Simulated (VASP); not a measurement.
# AlCo (CsCl type) in VASP: a series of runs

Aim: see how the results for AlCo (CsCl type) move with the level of theory and the settings. Levels: PBE, HSE06. Tasks: single point.

Program: VASP 6.6.1. These are calculated values, not measurements. Logs are shortened: lines on timing, memory, paths and dates and some standing lists are left out, and cuts for length are marked.

**1. The cell of the first run**

Symmetry: Pm-3m, No. 221, cubic system. Conventional cell: a = 2.850 Å, b = 2.850 Å, c = 2.850 Å, α = 90.00°, β = 90.00°, γ = 90.00°. Within 3.3 Å of Co (site symmetry m-3m) lie 8 Al at 2.47 Å and 6 Co at 2.85 Å. Within 3.3 Å of Al (site symmetry m-3m) lie 8 Co at 2.47 Å and 6 Al at 2.85 Å.

**2. Single point, PBE**

Input file INCAR:

```
PREC = Accurate
ENCUT = 600
EDIFF = 1E-6
ISMEAR = -1
SIGMA = 0.1
LREAL = F
LASPH = T
NELM = 120
ALGO = Normal
ISIF = 2
LWAVE = F
LCHARG = F
GGA = PE
NBANDS = 13
GGA_COMPAT = F
```

Input file KPOINTS:

```
regular mesh
0
Gamma
  8 8 8
```

Input file POSCAR:

```
AlCo
1.0
    2.8500000000      0.0000000000      0.0000000000
    0.0000000000      2.8500000000      0.0000000000
    0.0000000000      0.0000000000      2.8500000000
Co Al
1 1
Direct
    0.0000000000      0.0000000000      0.0000000000
    0.5000000000      0.5000000000      0.5000000000
```

Potentials or basis: VASP PAW PBE potentials, release 64 (Co, Al).

Launch:

```console
$ cat potpaw_PBE.64/Co/POTCAR potpaw_PBE.64/Al/POTCAR > POTCAR
$ mpirun -np 1 vasp_std > vasp.out
```

OUTCAR:

```text
PREC = Accurate
   ENCUT = 600
   EDIFF = 1E-6
   ISMEAR = -1
   LREAL = F
   LASPH = T
   NELM = 120
   ISIF = 2
   GGA = PE

 ion  position               nearest neighbor table
   1  0.000  0.000  0.000-   2 2.47   2 2.47   2 2.47   2 2.47   2 2.47   2 2.47   2 2.47   2 2.47

   2  0.500  0.500  0.500-   1 2.47   1 2.47   1 2.47   1 2.47   1 2.47   1 2.47   1 2.47   1 2.47

  LATTYP: Found a simple cubic cell.
 ALAT       =     2.8500000000

  Lattice vectors:

 A1 = (   2.8500000000,   0.0000000000,   0.0000000000)
 A2 = (   0.0000000000,   2.8500000000,   0.0000000000)
 A3 = (   0.0000000000,   0.0000000000,   2.8500000000)

Analysis of symmetry for initial positions (statically):
=====================================================================
 Subroutine PRICEL returns:
 Original cell was already a primitive cell.

 Routine SETGRP: Setting up the symmetry group for a
 simple cubic supercell.

 Subroutine GETGRP returns: Found 48 space group operations
 (whereof 48 operations were pure point group operations)
 out of a pool of 48 trial point group operations.

The static configuration has the point symmetry O_h .

Analysis of symmetry for dynamics (positions and initial velocities):
=====================================================================
 Subroutine PRICEL returns:
 Original cell was already a primitive cell.

 Routine SETGRP: Setting up the symmetry group for a
 simple cubic supercell.

 Subroutine GETGRP returns: Found 48 space group operations
 (whereof 48 operations were pure point group operations)
 out of a pool of 48 trial point group operations.

The dynamic configuration has the point symmetry O_h .

 Subroutine INISYM returns: Found 48 space group operations
 (whereof 48 operations are pure point group operations),
 and found     1 'primitive' translations

----------------------------------------------------------------------------------------

                                     Primitive cell

  volume of cell :      23.1491

  direct lattice vectors                    reciprocal lattice vectors
     2.850000000  0.000000000  0.000000000     0.350877193  0.000000000  0.000000000
     0.000000000  2.850000000  0.000000000     0.000000000  0.350877193  0.000000000
     0.000000000  0.000000000  2.850000000     0.000000000  0.000000000  0.350877193

  length of vectors
     2.850000000  2.850000000  2.850000000     0.350877193  0.350877193  0.350877193

  position of ions in fractional coordinates (direct lattice)
     0.000000000  0.000000000  0.000000000
[... 89 lines left out ...]
   NELECT =      12.0000    total number of electrons
   NUPDOWN=      -1.0000    fix difference up-down
   EMIN   =  10.00;   EMAX   =-10.00  energy-range for DOS
   EFERMI =   0.00;   METHOD = LEGACY
   ISMEAR =    -1;   SIGMA  =   0.10  broadening in eV -4-tet -1-fermi 0-gaus
   EFERMI_NEDOS =   21; number of points for ismear=-14 and -15
   IALGO  =     38    algorithm
   IMIX   =      4    mixing-type and parameters
     AMIX     =   0.40;   BMIX     =  1.00
     AMIX_MAG =   1.60;   BMIX_MAG =  1.00
  volume/ion in A,a.u.               =      11.57        78.11
  Fermi-wavevector in a.u.,A,eV,Ry     =   1.315095  2.485169 23.530926  1.729474
  Thomas-Fermi vector in A             =   2.445302
   LORBIT       =      0    0 simple, 1 ext, 2 COOP (PROOUT), +10 PAW based schemes
   GGA     = PE    functional components
   LHFCALC =     F    Hartree Fock is set to
   AEXX    =    0.0000 exact exchange contribution
   IVDW    =     0    specifies the selected vdW correction
   LEPSILON=     F    determine dielectric tensor
   LRPA    =     F    only Hartree local field effects (RPA)
 non-spin polarized calculation
  energy-cutoff  :      600.00
  volume of cell :       23.15
 maximum number of plane-waves:       804
 NGX is ok and might be reduce to    24

 number of electron      11.9999996 magnetization

 Free energy of the ion-electron system (eV)
  ---------------------------------------------------
  ext. energy  EPLUGINS =         0.00000000
  ---------------------------------------------------
  free energy    TOTEN  =       -12.00015203 eV

  energy without entropy =      -11.96557174  energy(sigma->0) =      -11.98286189

 E-fermi :  10.5418     XC(G=0): -12.2649

 val. band max:       10.5209373786   @ k =   0.5000   0.3750   0.0000
 cond. band min:      10.6106258542   @ k =   0.5000   0.3750   0.1250
 fundamental gap:      0.0896884755
 Fermi energy:        10.5417997033

 k-point     1 :       0.0000    0.0000    0.0000
  band No.  band energies     occupation
      1      -0.4998      2.00000
      2       7.6178      2.00000
      3       7.6178      2.00000
      4       9.7343      1.99938
      5       9.7343      1.99938
      6       9.7343      1.99938
      7      16.5400      0.00000
      8      16.5400      0.00000
      9      16.5400      0.00000
     10      19.3097      0.00000
     11      19.3097      0.00000
     12      25.7281      0.00000
     13      32.1936      0.00000
[... 354 lines left out ...]
  band No.  band energies     occupation
      1       5.1712      2.00000
      2       6.5213      2.00000
      3       7.7413      2.00000
      4       8.3833      2.00000
      5       9.3308      1.99999
      6       9.5520      1.99990
      7      10.6106      0.66884
      8      14.0148      0.00000
      9      14.6702      0.00000
     10      20.5596      0.00000
     11      21.9404      0.00000
     12      24.0363      0.00000
     13      28.0127      0.00000

 [... further k-points ...]

------------------------ aborting loop because EDIFF is reached ----------------------------------------

  FORCE on cell =-STRESS in cart. coord.  units (eV):
  Direction    XX          YY          ZZ          XY          YZ          ZX
  --------------------------------------------------------------------------------------
  -------------------------------------------------------------------------------------
  Total        0.0787725      0.0787725      0.0787725      0.0000000      0.0000000     -0.0000000
  in kB        5.4519363      5.4519363      5.4519363      0.0000000      0.0000000     -0.0000000
  external PRESSURE =       5.4519363 kB  Pullay stress =       0.0000000 kB

 VOLUME and BASIS-vectors are now :
 -----------------------------------------------------------------------------
  energy-cutoff  :      600.00
  volume of cell :       23.15
      direct lattice vectors                 reciprocal lattice vectors
     2.850000000  0.000000000  0.000000000     0.350877193  0.000000000  0.000000000
     0.000000000  2.850000000  0.000000000     0.000000000  0.350877193  0.000000000
     0.000000000  0.000000000  2.850000000     0.000000000  0.000000000  0.350877193

 POSITION                                       TOTAL-FORCE (eV/Angst)
 -----------------------------------------------------------------------------------
      0.00000      0.00000      0.00000         0.000000      0.000000      0.000000
      1.42500      1.42500      1.42500         0.000000      0.000000      0.000000
 -----------------------------------------------------------------------------------
    total drift:                                0.000000      0.000000      0.000000

  FREE ENERGIE OF THE ION-ELECTRON SYSTEM (eV)
  ---------------------------------------------------
  free  energy   TOTEN  =       -12.0001520334 eV

  energy  without entropy=      -11.9655717435  energy(sigma->0) =      -11.98286189
```

OSZICAR:

```text
N       E                     dE             d eps       ncg     rms          rms(c)
DAV:   1     0.441618596402E+02    0.44162E+02   -0.58214E+03   910   0.111E+03
DAV:   2    -0.116530158657E+02   -0.55815E+02   -0.51147E+02   940   0.196E+02
DAV:   3    -0.136299546409E+02   -0.19769E+01   -0.19611E+01  1090   0.413E+01
DAV:   4    -0.136591606574E+02   -0.29206E-01   -0.29195E-01  1100   0.449E+00
DAV:   5    -0.136600286800E+02   -0.86802E-03   -0.86801E-03  1143   0.816E-01    0.125E+01
DAV:   6    -0.164232388838E+02   -0.27632E+01   -0.58319E+01  1035   0.974E+01    0.176E+01
DAV:   7    -0.120366297255E+02    0.43866E+01   -0.28454E+01  1055   0.627E+01    0.183E+00
DAV:   8    -0.120125717828E+02    0.24058E-01   -0.16414E-01  1034   0.301E+00    0.110E+00
DAV:   9    -0.120004482477E+02    0.12124E-01   -0.22665E-02  1169   0.184E+00    0.260E-01
DAV:  10    -0.120001647737E+02    0.28347E-03   -0.44138E-04  1109   0.191E-01    0.126E-01
DAV:  11    -0.120001528124E+02    0.11961E-04   -0.16560E-05  1208   0.335E-02    0.761E-03
DAV:  12    -0.120001520334E+02    0.77906E-06   -0.48894E-06   979   0.246E-02
   1 F= -.12000152E+02 E0= -.11982862E+02  d E =-.345803E-01
```

It took 22 s on 1 thread of Intel Xeon 8259CL, shared host; peak memory 0.14 GiB.

What came out:

```
Free energy            : -12.0002 eV
Pressure               : 0.5 GPa
Band gap on the k mesh : zero (bands 6 and 7 overlap by 2.62 eV)
```

Caveat: the run has no spin polarisation. Spin polarisation is off, so any magnetic state and its effect on volume and gap are missing.

**3. Single point, PBE**

Input file INCAR:

```
SYSTEM = AlCo
ALGO     = Normal         ! electronic algorithm
EDIFF    = 1E-6           ! SCF threshold, eV
ENCUT    = 600            ! plane-wave cutoff, eV
GGA      = PE             ! functional
GGA_COMPAT= .FALSE.      
ISIF     = 2              ! what is computed and relaxed
ISMEAR   = -1             ! smearing method
LASPH    = .TRUE.         ! aspherical terms in the spheres
LCHARG   = .FALSE.        ! write CHGCAR
LREAL    = .FALSE.        ! projectors in reciprocal space
LWAVE    = .FALSE.        ! write WAVECAR
NBANDS   = 13             ! bands
NELM     = 120            ! most SCF steps
PREC     = Accurate       ! precision mode
SIGMA    = 0.1            ! smearing width, eV
```

Input file KPOINTS:

```
k-points
0
G
  8 8 8
  0 0 0
```

Changes to POSCAR since step 2:

```diff
@@ -8,3 +8,3 @@
 Direct
-    0.0000000000      0.0000000000      0.0000000000
+    0.0070175439      0.0000000000      0.0000000000
     0.5000000000      0.5000000000      0.5000000000
```

Potentials or basis: VASP PAW PBE potentials, release 64 (Co, Al).

Launch:

```console
$ cat potpaw_PBE.64/Co/POTCAR potpaw_PBE.64/Al/POTCAR > POTCAR
$ mpirun -np 1 vasp_std > vasp.out
```

Run time: 35 s. Hardware: 1 thread of Intel Xeon 8259CL, shared host; peak memory 0.16 GiB.

Results (log left out):

- Free energy: -11.9987 eV
- Pressure: 0.6 GPa
- Largest force: 0.146 eV/Å
- Band gap on the k mesh: zero (bands 6 and 7 overlap by 2.62 eV)

Forces on the atoms (eV/Å):
```
Co  -0.146  0.000  0.000
Al   0.146  0.000  0.000
```

Levels at points of the mesh, in eV from the Fermi level:
```csv
k point,band 2,band 3,band 4,band 5,band 6,band 7,band 8,band 9,band 10,band 11
"(0.00, 0.00, 0.00)",-2.92,-2.92,-0.81,-0.81,-0.81,6.00,6.00,6.00,8.77,8.77
"(0.50, 0.00, 0.00)",-6.59,-2.34,-1.68,-1.68,-0.70,0.21,8.43,10.64,10.64,11.67
"(0.00, 0.50, 0.00)",-6.59,-2.33,-1.68,-1.68,-0.70,0.21,8.43,10.64,10.65,11.67
"(0.50, 0.50, 0.00)",-3.02,-2.65,-2.64,-1.47,-1.47,-0.20,2.46,3.48,12.78,15.87
"(0.00, 0.50, 0.50)",-3.02,-2.65,-2.65,-1.47,-1.47,-0.20,2.46,3.48,12.78,15.76
"(0.50, 0.50, 0.50)",-3.90,-3.90,-0.17,-0.17,2.42,2.42,2.42,4.14,5.35,5.35
```

Caveat: the run has no spin polarisation. Spin polarisation is off, so any magnetic state and its effect on volume and gap are missing.

(Continued in part 2 of 2.)

The gap in the log of VASP goes by the Fermi energy; the results here count the filled bands.